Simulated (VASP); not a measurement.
# NaTbBr4 (F-43m) in VASP: single point with PBE

Aim: the single point of NaTbBr4 with PBE.

All numbers are computed with VASP 6.6.1; they aren't measurements. Logs are shortened: lines on timing, memory, paths and dates and some standing lists are left out, and cuts for length are marked.

**1. The cell of the first run**

The structure is cubic, space group F-43m (No. 216). The conventional cell has a = 8.848 Å, b = 8.848 Å, c = 8.848 Å, α = 90.00°, β = 90.00°, γ = 90.00°. Na (site symmetry -43m) has 12 Br at 3.67 Å and 4 Tb at 3.83 Å within 4.8 Å. Within 4.8 Å of Tb (site symmetry -43m) lie 12 Br at 3.66 Å and 4 Na at 3.83 Å. Br (site symmetry 3m) has 6 Br at 3.09 to 3.17 Å and 3 Tb at 3.66 Å and 3 Na at 3.67 Å within 4.1 Å.

The cell was generated, and may not be a known phase.

**2. Single point, PBE**

INCAR reads:

```
SYSTEM = NaTbBr4
  ALGO = All
  EDIFF = 1E-6
  ENCUT = 690
  GGA = PE
  GGA_COMPAT = .False.
  ISEARCH = 1
  ISIF = 2
  ISMEAR = 0
  KPAR = 4
  LASPH = .True.
  LCHARG = .False.
  LMAXMIX = 6
  LREAL = .False.
  LWAVE = .False.
  NBANDS = 36
  NELM = 300
  PREC = Accurate
  SIGMA = 0.1
```

KPOINTS reads:

```
k-points
0
Gamma
  4 4 4
  0 0 0
```

POSCAR reads:

```
NaTbBr4
1.0
    0.0000000000      4.4239257000      4.4239257000
    4.4239257000      0.0000000000      4.4239257000
    4.4239257000      4.4239257000      0.0000000000
Na Tb Br
1 1 4
Direct
    0.7500000000      0.7500000000      0.7500000000
    0.0000000000      0.0000000000      0.0000000000
    0.3735206500      0.3735206500      0.8794380400
    0.8794380400      0.3735206500      0.3735206500
    0.3735206500      0.3735206500      0.3735206500
    0.3735206500      0.8794380400      0.3735206500
```

Potentials or basis: VASP PAW PBE potentials, release 64 (Na_pv, Tb, Br).

Run with:

```bash
> cat potpaw_PBE.64/Na_pv/POTCAR potpaw_PBE.64/Tb/POTCAR potpaw_PBE.64/Br/POTCAR > POTCAR
> mpirun -np 4 vasp_std > vasp.out
```

OUTCAR:

```text
SYSTEM = NaTbBr4
   EDIFF = 1E-6
   ENCUT = 690
   GGA = PE
   ISIF = 2
   ISMEAR = 0
   LASPH = .True.
   LREAL = .False.
   NELM = 300
   PREC = Accurate

 ion  position               nearest neighbor table
   1  0.750  0.750  0.750-
   2  0.000  0.000  0.000-
   3  0.374  0.374  0.879-
   4  0.879  0.374  0.374-
   5  0.374  0.374  0.374-
   6  0.374  0.879  0.374-

  LATTYP: Found a face centered cubic cell.
 ALAT       =     8.8478514000

  Lattice vectors:

 A1 = (   0.0000000000,   4.4239257000,   4.4239257000)
 A2 = (   4.4239257000,   0.0000000000,   4.4239257000)
 A3 = (   4.4239257000,   4.4239257000,   0.0000000000)

Analysis of symmetry for initial positions (statically):
=====================================================================
 Subroutine PRICEL returns:
 Original cell was already a primitive cell.

 Routine SETGRP: Setting up the symmetry group for a
 face centered cubic supercell.

 Subroutine GETGRP returns: Found 24 space group operations
 (whereof 24 operations were pure point group operations)
 out of a pool of 48 trial point group operations.

The static configuration has the point symmetry T_d .

Analysis of symmetry for dynamics (positions and initial velocities):
=====================================================================
 Subroutine PRICEL returns:
 Original cell was already a primitive cell.

 Routine SETGRP: Setting up the symmetry group for a
 face centered cubic supercell.

 Subroutine GETGRP returns: Found 24 space group operations
 (whereof 24 operations were pure point group operations)
 out of a pool of 48 trial point group operations.

The dynamic configuration has the point symmetry T_d .

 Subroutine INISYM returns: Found 24 space group operations
 (whereof 24 operations are pure point group operations),
 and found     1 'primitive' translations

----------------------------------------------------------------------------------------

                                     Primitive cell

  volume of cell :     173.1623

  direct lattice vectors                    reciprocal lattice vectors
     0.000000000  4.423925700  4.423925700    -0.113021790  0.113021790  0.113021790
     4.423925700  0.000000000  4.423925700     0.113021790 -0.113021790  0.113021790
     4.423925700  4.423925700  0.000000000     0.113021790  0.113021790 -0.113021790

  length of vectors
     6.256375724  6.256375724  6.256375724     0.195759482  0.195759482  0.195759482

  position of ions in fractional coordinates (direct lattice)
     0.750000000  0.750000000  0.750000000
     0.000000000  0.000000000  0.000000000
     0.373520650  0.373520650  0.879438040
     0.879438040  0.373520650  0.373520650
     0.373520650  0.373520650  0.373520650
     0.373520650  0.879438040  0.373520650

  ion indices of the primitive-cell ions
   primitive index   ion index
                 1           1
                 2           2
                 3           3
                 4           4
                 5           5
                 6           6

----------------------------------------------------------------------------------------

 KPOINTS: k-points

Automatic generation of k-mesh.
 Grid dimensions read from file:
 generate k-points for:    4    4    4

 Generating k-lattice:

  Cartesian coordinates                     Fractional coordinates (reciprocal lattice)
    -0.028255447  0.028255447  0.028255447     0.250000000  0.000000000  0.000000000
     0.028255447 -0.028255447  0.028255447     0.000000000  0.250000000  0.000000000
     0.028255447  0.028255447 -0.028255447     0.000000000  0.000000000  0.250000000

  Length of vectors
     0.048939871  0.048939871  0.048939871

  Shift w.r.t. Gamma in fractional coordinates (k-lattice)
     0.000000000  0.000000000  0.000000000

 Subroutine IBZKPT returns following result:
 ===========================================

 Found      8 irreducible k-points:

 Following reciprocal coordinates:
            Coordinates               Weight
  0.000000  0.000000  0.000000      1.000000
  0.250000  0.000000  0.000000      8.000000
  0.500000  0.000000  0.000000      4.000000
  0.250000  0.250000  0.000000      6.000000
  0.500000  0.250000  0.000000     24.000000
 -0.250000  0.250000  0.000000     12.000000
  0.500000  0.500000  0.000000      3.000000
 -0.250000  0.500000  0.250000      6.000000
   k-points           NKPTS =      8   k-points in BZ     NKDIM =      8   number of bands    NBANDS=     36
   number of dos      NEDOS =    301   number of ions     NIONS =      6
   total plane-waves  NPLWV = 157464
   dimension x,y,z NGX =    54 NGY =   54 NGZ =   54
   dimension x,y,z NGXF=   108 NGYF=  108 NGZF=  108
   ions per type =               1   1   4
   NGX,Y,Z   is equivalent  to a cutoff of  14.35, 14.35, 14.35 a.u.
   NGXF,Y,Z  is equivalent  to a cutoff of  28.70, 28.70, 28.70 a.u.
 SYSTEM =  NaTbBr4
   PREC   = accura    normal or accurate (medium, high low for compatibility)
   ISTART =      0    job   : 0-new  1-cont  2-samecut
   ICHARG =      2    charge: 1-file 2-atom 10-const
   ISPIN  =      1    spin polarized calculation?
   LNONCOLLINEAR =      F non collinear calculations
   LSORBIT =      F    spin-orbit coupling
   LASPH  =      T    aspherical Exc in radial PAW
   ENCUT  =  690.0 eV  50.71 Ry    7.12 a.u.  13.40 13.40 13.40*2*pi/ulx,y,z
   NELM   =    300;   NELMIN=  2; NELMDL= -5     # of ELM steps
   EDIFF  = 0.1E-05   stopping-criterion for ELM
   LREAL  =      F    real-space projection
   EDIFFG = 0.1E-04   stopping-criterion for IOM
   NSW    =      0    number of steps for IOM
   IBRION =     -1    ionic relax: 0-MD 1-quasi-New 2-CG
   NFREE  =      0    steps in history (QN), initial steepest desc. (CG)
   ISIF   =      2    stress and relaxation
   ISYM   =      2    0-nonsym 1-usesym 2-fastsym
   POTIM  = 0.5000    time-step for ionic-motion
   TEBEG  =    0.0;   TEEND  =   0.0 temperature during run
   PSTRESS=    0.0 pullay stress
   NELECT =      54.0000    total number of electrons
   NUPDOWN=      -1.0000    fix difference up-down
   EMIN   =  10.00;   EMAX   =-10.00  energy-range for DOS
   EFERMI =   0.00;   METHOD = LEGACY
   ISMEAR =     0;   SIGMA  =   0.10  broadening in eV -4-tet -1-fermi 0-gaus
   EFERMI_NEDOS =   21; number of points for ismear=-14 and -15
   IALGO  =     58    algorithm
   IMIX   =      4    mixing-type and parameters
     AMIX     =   0.40;   BMIX     =  1.00
     AMIX_MAG =   1.60;   BMIX_MAG =  1.00
  volume/ion in A,a.u.               =      28.86       194.76
  Fermi-wavevector in a.u.,A,eV,Ry     =   1.110167  2.097911 16.768779  1.232470
  Thomas-Fermi vector in A             =   2.246715
   LORBIT       =      0    0 simple, 1 ext, 2 COOP (PROOUT), +10 PAW based schemes
   GGA     = PE    functional components
   LHFCALC =     F    Hartree Fock is set to
   AEXX    =    0.0000 exact exchange contribution
   IVDW    =     0    specifies the selected vdW correction
   LEPSILON=     F    determine dielectric tensor
   LRPA    =     F    only Hartree local field effects (RPA)
 non-spin polarized calculation
 Gauss-broadening in eV      SIGMA  =   0.10
  energy-cutoff  :      690.00
  volume of cell :      173.16
 maximum number of plane-waves:      7147
 NGX is ok and might be reduce to    54

 number of electron      53.9999998 magnetization

 Free energy of the ion-electron system (eV)
  ---------------------------------------------------
  ext. energy  EPLUGINS =         0.00000000
  ---------------------------------------------------
  free energy    TOTEN  =       -14.77945259 eV

  energy without entropy =      -14.49392280  energy(sigma->0) =      -14.63668769

 E-fermi :   2.7606     XC(G=0):  -8.6552

 val. band max:        2.7470102369   @ k =   0.5000   0.5000   0.0000
 cond. band min:       2.7807440844   @ k =  -0.2500   0.5000   0.2500
 fundamental gap:      0.0337338474
 Fermi energy:         2.7605628215

 k-point     1 :       0.0000    0.0000    0.0000
  band No.  band energies     occupation
      1     -41.7365      2.00000
      2     -23.0576      2.00000
      3     -23.0576      2.00000
      4     -23.0576      2.00000
      5     -19.0265      2.00000
      6     -19.0265      2.00000
[... 28 lines left out ...]
     35       6.2947      0.00000
     36       6.3140      0.00000

 k-point     2 :       0.2500    0.0000    0.0000
  band No.  band energies     occupation
      1     -41.7365      2.00000
      2     -23.0576      2.00000
      3     -23.0576      2.00000
      4     -23.0576      2.00000
      5     -19.0285      2.00000
      6     -19.0266      2.00000
[... 28 lines left out ...]
     35       5.9799      0.00000
     36       6.5253      0.00000

 k-point     3 :       0.5000    0.0000    0.0000
  band No.  band energies     occupation
      1     -41.7365      2.00000
      2     -23.0577      2.00000
      3     -23.0576      2.00000
      4     -23.0576      2.00000
      5     -19.0305      2.00000
      6     -19.0268      2.00000
[... 28 lines left out ...]
     35       5.6741      0.00000
     36       6.0221      0.00000

 k-point     4 :       0.2500    0.2500    0.0000
  band No.  band energies     occupation
      1     -41.7365      2.00000
      2     -23.0576      2.00000
      3     -23.0576      2.00000
      4     -23.0576      2.00000
      5     -19.0283      2.00000
      6     -19.0271      2.00000
[... 28 lines left out ...]
     35       5.9066      0.00000
     36       6.2399      0.00000

 k-point     5 :       0.5000    0.2500    0.0000
  band No.  band energies     occupation
      1     -41.7365      2.00000
      2     -23.0577      2.00000
      3     -23.0576      2.00000
      4     -23.0576      2.00000
      5     -19.0298      2.00000
      6     -19.0277      2.00000
[... 28 lines left out ...]
     35       5.4240      0.00000
     36       5.8562      0.00000

 k-point     6 :      -0.2500    0.2500    0.0000
  band No.  band energies     occupation
      1     -41.7365      2.00000
      2     -23.0577      2.00000
      3     -23.0576      2.00000
      4     -23.0576      2.00000
      5     -19.0294      2.00000
      6     -19.0278      2.00000
[... 28 lines left out ...]
     35       5.7183      0.00000
     36       5.7654      0.00000

 k-point     7 :       0.5000    0.5000    0.0000
  band No.  band energies     occupation
      1     -41.7365      2.00000
      2     -23.0577      2.00000
      3     -23.0577      2.00000
      4     -23.0576      2.00000
      5     -19.0300      2.00000
      6     -19.0277      2.00000
[... 28 lines left out ...]
     35       5.3462      0.00000
     36       5.9915      0.00000

 k-point     8 :      -0.2500    0.5000    0.2500
  band No.  band energies     occupation
      1     -41.7365      2.00000
      2     -23.0577      2.00000
      3     -23.0577      2.00000
      4     -23.0576      2.00000
      5     -19.0295      2.00000
      6     -19.0282      2.00000
[... 28 lines left out ...]
     35       5.4964      0.00000
     36       5.8357      0.00000

------------------------ aborting loop because EDIFF is reached ----------------------------------------

  FORCE on cell =-STRESS in cart. coord.  units (eV):
  Direction    XX          YY          ZZ          XY          YZ          ZX
  --------------------------------------------------------------------------------------
  -------------------------------------------------------------------------------------
  Total        3.7052801      3.7052801      3.7052801      0.0000000      0.0000000      0.0000000
  in kB       34.2829479     34.2829479     34.2829479      0.0000000      0.0000000      0.0000000
  external PRESSURE =      34.2829479 kB  Pullay stress =       0.0000000 kB

 VOLUME and BASIS-vectors are now :
 -----------------------------------------------------------------------------
  energy-cutoff  :      690.00
  volume of cell :      173.16
      direct lattice vectors                 reciprocal lattice vectors
     0.000000000  4.423925700  4.423925700    -0.113021790  0.113021790  0.113021790
     4.423925700  0.000000000  4.423925700     0.113021790 -0.113021790  0.113021790
     4.423925700  4.423925700  0.000000000     0.113021790  0.113021790 -0.113021790

 POSITION                                       TOTAL-FORCE (eV/Angst)
 -----------------------------------------------------------------------------------
      6.63589      6.63589      6.63589        -0.000000     -0.000000     -0.000000
      0.00000      0.00000      0.00000        -0.000000     -0.000000     -0.000000
      5.54300      5.54300      3.30486        -0.215373     -0.215373      0.215373
      3.30486      5.54300      5.54300         0.215373     -0.215373     -0.215373
      3.30486      3.30486      3.30486         0.215373      0.215373      0.215373
      5.54300      3.30486      5.54300        -0.215373      0.215373     -0.215373
 -----------------------------------------------------------------------------------
    total drift:                                0.000054      0.000054      0.000054

  FREE ENERGIE OF THE ION-ELECTRON SYSTEM (eV)
  ---------------------------------------------------
  free  energy   TOTEN  =       -14.7794525872 eV

  energy  without entropy=      -14.4939287162  energy(sigma->0) =      -14.63669065
```

Wall time 3 min (4 MPI ranks of Intel Xeon 6975P-C (Granite Rapids), shared host); peak memory 0.5 GiB.

Results:

```
Free energy            : -14.7795 eV
Pressure               : 3.4 GPa
Largest force          : 0.373 eV/Å
Band gap on the k mesh : zero (bands 27 and 28 overlap by 0.04 eV)
```

Forces on the atoms (eV/Å):
```
Na   0.000  0.000  0.000
Tb   0.000  0.000  0.000
Br  -0.215 -0.215  0.215
Br   0.215 -0.215 -0.215
Br   0.215  0.215  0.215
Br  -0.215  0.215 -0.215
```

Caveat: the cell stands under pressure; spin-orbit coupling is left out, which moves the levels of the heavy elements; the run has no spin polarisation; semilocal functionals describe open f shells poorly, which spoils levels, moments and volumes.

The gap in the log of VASP goes by the Fermi energy; the results here count the filled bands.